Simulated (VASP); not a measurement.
Write the native input for VASP 6.6.1 that does the following.

- Task: single point
- Functional: PBE
- Potentials or basis: VASP PAW PBE potentials, release 64 (Fe)
- Cutoff: 600 eV
- k mesh: 16 × 16 × 16
- Occupations: gaussian, width 0.1 eV
- Spin: no spin polarisation
- Dipole correction: no
- Further INCAR settings: ALGO = Normal; EDIFF = 1e-06; NBANDS = 10

The structure of Fe lies in POSCAR:

```
Fe
1.0
   -1.3807996972      1.3807996972      1.3807996972
    1.3807996972     -1.3807996972      1.3807996972
    1.3807996972      1.3807996972     -1.3807996972
Fe
1
Direct
    0.0000000000      0.0000000000      0.0000000000
```

The input as run:

INCAR

```
PREC = Accurate
ENCUT = 600
EDIFF = 1E-6
ISMEAR = 0
SIGMA = 0.1
LREAL = False
LASPH = True
NELM = 120
ALGO = Normal
ISIF = 2
LWAVE = False
LCHARG = False
GGA = PE
NBANDS = 10
GGA_COMPAT = False
```

KPOINTS

```
regular mesh
0
Gamma
  16 16 16
```

Potentials or basis: VASP PAW PBE potentials, release 64 (Fe).

The run is started by

```bash
$ cat potpaw_PBE.64/Fe/POTCAR > POTCAR
$ mpirun -np 1 vasp_std > vasp.out
```

Results of the run:

```
Pressure               : -1.5 GPa
Band gap on the k mesh : zero (bands 4 and 5 overlap by 2.03 eV)
```

Caveat: the run has no spin polarisation.

Run time: 12 s on 1 thread of Intel(R) Xeon(R) Platinum 8375C CPU @ 2.90GHz (Ice Lake), with other jobs on the host, peak memory 0.13 GiB.
